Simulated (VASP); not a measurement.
# B24N23 (a cell with a defect) in VASP: a series of runs, part 2 of 3

VASP 6.6.1. Earlier steps stand in the parts before.

### Step 3. Single point, PBE, collinear spin

The input, INCAR:

```
  PREC = Accurate
  ENCUT = 520
  EDIFF = 1E-6
  ISMEAR = 0
  SIGMA = 0.05
  LREAL = Auto
  LASPH = T
  NELM = 150
  ALGO = Normal
  ISIF = 2
  LWAVE = F
  LCHARG = F
  ISPIN = 2
  MAGMOM = 0 0 0 0 0 0 0 0 0 0 0 0 0.2 0 0.2 0 0 0 0 0 0 0 0 0.2 0 0.2 0.2 0 0.2 0 0 0 0.2 0.2 0.2 0 0 0 0 0 0 0 0 0 0 0 0
  LORBIT = 11
  GGA = PE
  NBANDS = 126
  LUSENCCL = F
```

The input, KPOINTS:

```
Automatic mesh
0
Gamma
  2 2 2
```

The input, POSCAR:

```
B24N23
1.0
    3.7473600000     -2.1635390000     -6.6357000000
    3.7473600000     -2.1635390000      6.6357000000
   -7.4947200000     -4.3270790000      0.0000000000
B N
24 23
Direct
    0.7079427615      0.9582568789      0.8331790128
    0.2085213868      0.4575974773      0.8331905390
    0.3749884708      0.6245921307      0.6665821433
    0.8749247152      0.1246065038      0.6665678780
    0.0411663995      0.2916108285      0.4999255913
    0.5415764679      0.7911925969      0.4999147961
    0.7078571555      0.9581755576      0.3331835958
    0.2076860492      0.4583245998      0.3331949055
    0.3740808004      0.6252066923      0.1664513114
    0.8746180877      0.1246554472      0.1664356291
    0.0411615198      0.2915869151     -0.0002062652
    0.5413959215      0.7913411329     -0.0002302469
    0.6118316279      0.3602416323      0.8331900123
    0.1245988244      0.8741750589      0.8332800117
    0.3078634732      0.0562552247      0.6811805564
    0.7889979310      0.5390097462      0.6673368493
    0.9635338695      0.7128605118      0.5033691362
    0.4584076420      0.2097880461      0.4986602819
    0.6244337105      0.3757506693      0.3292651326
    0.1289181168      0.8794162928      0.3373699707
    0.2924342503      0.0437109111      0.1632218182
    0.7937456421      0.5437010586      0.1679322107
    0.9551908325      0.7046302239     -0.0007708159
    0.4570965590      0.2111067760     -0.0143446166
    0.9572819447      0.7065878406      0.8332933790
    0.1344560484      0.8826640496      0.6720085202
    0.6200003658      0.3707256576      0.6689626752
    0.7923645810      0.5425136328      0.4999719462
    0.2972496385      0.0483029049      0.5076739053
    0.4581161021      0.2100085831      0.3311745705
    0.9612887676      0.7110743801      0.3353919894
    0.1254657292      0.8759851475      0.1666185723
    0.6226040846      0.3741935613      0.1589714061
    0.7853374356      0.5337951035     -0.0024497840
    0.2940025731      0.0455239095     -0.0054022787
    0.8754490589      0.1241456845      0.8331941977
    0.3746190548      0.6249113178      0.8331806855
    0.5421354809      0.7905232500      0.6664599791
    0.0409209669      0.2916898324      0.6664505867
    0.2078733727      0.4582018329      0.4998450086
    0.7081345351      0.9578995454      0.4998373522
    0.8745107033      0.1248965866      0.3331870581
    0.3743429909      0.6250534480      0.3331890331
    0.5410437163      0.7917023766      0.1665175496
    0.0410813719      0.2916355097      0.1665325003
    0.2071648597      0.4588944030     -0.0000795487
    0.7085415169      0.9575214346     -0.0001131783
```

Potentials or basis: VASP PAW PBE potentials, release 64 (B, N).

Launch:

```
$ cat potpaw_PBE.64/B/POTCAR potpaw_PBE.64/N/POTCAR > POTCAR
$ mpirun -np 1 vasp_std > vasp.out
```

Wall time 2.3 min (1 × NVIDIA H100 80GB with 1 thread of Intel Xeon 8481C, shared host); peak memory 1.7 GiB.

Results (log left out):

| Property | Result |
| --- | --- |
| Free energy | -405.8777 eV |
| Pressure | 0.8 GPa |
| Largest force | 0.020 eV/Å |
| Net moment | 0.75 μB per cell |
| Site moments | B +0.00, -0.00, +0.08, +0.02, +0.07, +0.01 (each value once); N +0.00, -0.00 (each value once) μB |
| Valence electrons inside the program's atomic spheres | B 2.18, 1.87, 2.19, 2.12, 2.20 (each value once); N 4.02, 3.99, 4.03 (each value once) |

Forces in eV/Å, atoms in the order of the input:
```
B   -0.003  0.006  0.003
B    0.001  0.000  0.006
B   -0.004 -0.003  0.000
B   -0.003 -0.006  0.004
B   -0.002  0.001  0.000
B   -0.006  0.000  0.003
B    0.000  0.003 -0.002
B    0.003  0.003 -0.004
B    0.001 -0.001 -0.006
B   -0.004  0.001  0.001
B   -0.001 -0.001 -0.002
B   -0.001 -0.002  0.001
B    0.003 -0.010 -0.004
B    0.001  0.003  0.002
B    0.004  0.017  0.001
B    0.001 -0.007  0.003
B    0.007 -0.005  0.002
B    0.018  0.008 -0.001
B    0.001  0.005 -0.009
B   -0.010 -0.001 -0.002
B    0.001 -0.002  0.005
B    0.005 -0.007 -0.006
B   -0.001  0.006 -0.004
B    0.000 -0.004 -0.003
N    0.002 -0.001  0.004
N   -0.006 -0.009  0.004
N   -0.007  0.006 -0.001
N   -0.002 -0.001  0.001
N   -0.004 -0.008 -0.005
N   -0.009 -0.003 -0.006
N   -0.002  0.005  0.001
N   -0.001  0.003 -0.003
N    0.005  0.007  0.007
N   -0.004 -0.001  0.006
N    0.002  0.002 -0.001
N    0.003  0.004  0.002
N    0.001  0.001  0.007
N    0.001  0.002 -0.004
N    0.000 -0.002  0.003
N   -0.002  0.001 -0.001
N    0.005 -0.001  0.004
N    0.001  0.002 -0.001
N    0.002 -0.001 -0.002
N   -0.002 -0.002 -0.002
N    0.002 -0.002  0.000
N    0.002 -0.003  0.002
N    0.000 -0.003 -0.003
```

Stress tensor (GPa, compression positive):
```
-0.16  0.02  0.00
 0.02 -0.18  0.00
 0.00  0.00  2.84
```

Levels at points of the mesh, in eV from the Fermi level:
Spin up:
```csv
k point,band 90,band 91,band 92,band 93,band 94,band 95,band 96,band 97,band 98,band 99
"(0.00, 0.00, 0.00)",-3.37,-3.15,-3.04,-3.04,-0.08,1.24,1.48,1.55,1.56,1.72
"(0.50, 0.00, 0.00)",-3.76,-3.68,-3.40,-3.26,-0.43,1.44,1.48,1.51,1.55,2.22
"(0.00, 0.50, 0.50)",-3.76,-3.68,-3.40,-3.26,-0.43,1.44,1.48,1.50,1.55,2.22
"(0.00, 0.50, 0.00)",-3.76,-3.68,-3.40,-3.26,-0.43,1.44,1.48,1.51,1.55,2.22
"(0.50, 0.00, 0.50)",-3.76,-3.68,-3.40,-3.26,-0.43,1.43,1.49,1.50,1.55,2.22
"(0.50, 0.50, 0.00)",-3.30,-3.07,-2.95,-2.95,0.11,1.19,1.25,1.49,1.51,1.52
"(0.00, 0.00, 0.50)",-3.73,-3.49,-3.30,-3.18,-0.46,1.39,1.44,1.52,1.55,2.41
"(0.50, 0.50, 0.50)",-3.85,-3.60,-3.51,-3.49,-0.40,1.46,1.50,1.69,1.72,1.85
```
Spin down:
| k point | band 90 | band 91 | band 92 | band 93 | band 94 | band 95 | band 96 | band 97 |
| --- | --- | --- | --- | --- | --- | --- | --- | --- |
| (0.00, 0.00, 0.00) | -3.36 | -3.14 | -3.02 | -3.02 | 0.37 | 1.34 | 1.67 | 1.69 |
| (0.50, 0.00, 0.00) | -3.74 | -3.66 | -3.38 | -3.26 | 0.04 | 1.59 | 1.61 | 1.73 |
| (0.00, 0.50, 0.50) | -3.74 | -3.66 | -3.38 | -3.26 | 0.04 | 1.58 | 1.61 | 1.71 |
| (0.00, 0.50, 0.00) | -3.74 | -3.66 | -3.39 | -3.26 | 0.04 | 1.59 | 1.61 | 1.73 |
| (0.50, 0.00, 0.50) | -3.74 | -3.67 | -3.38 | -3.26 | 0.04 | 1.58 | 1.60 | 1.72 |
| (0.50, 0.50, 0.00) | -3.29 | -3.07 | -2.95 | -2.95 | 0.57 | 1.30 | 1.34 | 1.67 |
| (0.00, 0.00, 0.50) | -3.70 | -3.47 | -3.28 | -3.18 | 0.01 | 1.57 | 1.59 | 1.63 |
| (0.50, 0.50, 0.50) | -3.81 | -3.58 | -3.51 | -3.48 | 0.07 | 1.69 | 1.74 | 1.77 |

Caveat: the k points lie up to 0.48 Å⁻¹ apart.

### Step 4. Single point, PBE, collinear spin

The input, INCAR:

```
SYSTEM = B24N23
PREC = Accurate ; ENCUT = 520
EDIFF = 1E-6 ; ISMEAR = 0
SIGMA = 0.05 ; LREAL = Auto
LASPH = .TRUE. ; NELM = 150
ALGO = Normal ; ISIF = 2
LWAVE = .FALSE. ; LCHARG = .FALSE.
ISPIN = 2 ; MAGMOM = 0 0 0 0 0 0 0 0 0 0 0 0 0.04 0.01 0.03 0 0 0.01 0 0 0 0.01 0 0.03 0 0 0 0 0 0 0 0 0 0 0 0 0 0 0 0 0 0 0 0 0 0 0
LORBIT = 11 ; GGA = PE
NBANDS = 126 ; LUSENCCL = .FALSE.
```

The input, KPOINTS:

```
Automatic mesh
0
G
  2 2 2
  0 0 0
```

POSCAR is that of step 3.

Launch:

```
$ cat potpaw_PBE.64/B/POTCAR potpaw_PBE.64/N/POTCAR > POTCAR
$ mpirun -np 1 vasp_std > vasp.out
```

Wall time 3.8 min (1 × NVIDIA H100 80GB with 1 thread of Intel Xeon 8481C, shared host); peak memory 1.7 GiB.

The run converged. Its results:

| Quantity | Value |
| --- | --- |
| Free energy | -405.8777 eV |
| Pressure | 0.8 GPa |
| Largest force | 0.020 eV/Å |
| Net moment | 0.75 μB per cell |
| Site moments | B +0.00, -0.00, +0.08, +0.02, +0.07, +0.01 (each value once); N +0.00, -0.00 (each value once) μB |
| Valence electrons inside the program's atomic spheres | B 2.18, 1.87, 2.19, 2.12, 2.20 (each value once); N 4.02, 3.99, 4.03 (each value once) |

Forces on the atoms (eV/Å):
```
B   -0.003  0.006  0.003
B    0.001  0.000  0.006
B   -0.003 -0.003  0.000
B   -0.003 -0.006  0.004
B   -0.002  0.001  0.000
B   -0.006  0.000  0.003
B    0.000  0.003 -0.002
B    0.003  0.003 -0.004
B    0.001 -0.001 -0.006
B   -0.004  0.001  0.001
B   -0.001 -0.001 -0.002
B   -0.001 -0.002  0.001
B    0.003 -0.010 -0.004
B    0.001  0.003  0.002
B    0.004  0.017  0.001
B    0.001 -0.007  0.003
B    0.007 -0.005  0.002
B    0.018  0.008 -0.001
B    0.001  0.005 -0.009
B   -0.010 -0.001 -0.002
B    0.001 -0.002  0.005
B    0.005 -0.007 -0.006
B   -0.001  0.006 -0.004
B    0.000 -0.004 -0.004
N    0.002 -0.001  0.004
N   -0.006 -0.009  0.004
N   -0.007  0.006 -0.001
N   -0.002 -0.001  0.001
N   -0.004 -0.008 -0.005
N   -0.009 -0.003 -0.006
N   -0.002  0.005  0.001
N   -0.001  0.003 -0.003
N    0.005  0.007  0.007
N   -0.004 -0.001  0.006
N    0.002  0.002 -0.001
N    0.003  0.004  0.002
N    0.001  0.001  0.007
N    0.001  0.002 -0.004
N    0.000 -0.002  0.003
N   -0.002  0.001 -0.001
N    0.005 -0.001  0.004
N    0.001  0.002 -0.001
N    0.002 -0.001 -0.002
N   -0.002 -0.002 -0.002
N    0.002 -0.002  0.000
N    0.002 -0.003  0.002
N    0.000 -0.003 -0.003
```

Stress tensor (GPa, compression positive):
```
-0.16  0.02  0.00
 0.02 -0.18  0.00
 0.00  0.00  2.84
```

Levels at points of the mesh, in eV from the Fermi level:
Spin up:
```csv
k point,band 92,band 93,band 94,band 95,band 96,band 97
"(0.00, 0.00, 0.00)",-3.04,-3.04,-0.08,1.24,1.48,1.55
"(0.50, 0.00, 0.00)",-3.40,-3.26,-0.43,1.44,1.48,1.51
"(0.00, 0.50, 0.50)",-3.40,-3.26,-0.43,1.44,1.48,1.50
"(0.00, 0.50, 0.00)",-3.40,-3.26,-0.43,1.44,1.48,1.51
"(0.50, 0.00, 0.50)",-3.40,-3.26,-0.43,1.43,1.49,1.50
"(0.50, 0.50, 0.00)",-2.95,-2.95,0.11,1.19,1.25,1.49
"(0.00, 0.00, 0.50)",-3.30,-3.18,-0.46,1.39,1.45,1.52
"(0.50, 0.50, 0.50)",-3.51,-3.49,-0.40,1.46,1.50,1.69
```
Spin down:
```
           k point  band 90  band 91  band 92  band 93  band 94  band 95  band 96  band 97
(0.00, 0.00, 0.00)    -3.36    -3.14    -3.02    -3.02     0.37     1.34     1.67     1.69
(0.50, 0.00, 0.00)    -3.74    -3.66    -3.38    -3.26     0.04     1.59     1.61     1.73
(0.00, 0.50, 0.50)    -3.74    -3.66    -3.38    -3.26     0.04     1.58     1.61     1.71
(0.00, 0.50, 0.00)    -3.74    -3.66    -3.38    -3.26     0.04     1.59     1.61     1.73
(0.50, 0.00, 0.50)    -3.74    -3.67    -3.38    -3.26     0.04     1.58     1.60     1.72
(0.50, 0.50, 0.00)    -3.29    -3.07    -2.95    -2.95     0.57     1.30     1.34     1.67
(0.00, 0.00, 0.50)    -3.70    -3.47    -3.28    -3.18     0.01     1.57     1.59     1.63
(0.50, 0.50, 0.50)    -3.81    -3.58    -3.51    -3.48     0.07     1.69     1.74     1.77
```

Caveat: the k points lie up to 0.48 Å⁻¹ apart.

[end of part 2 of 3]
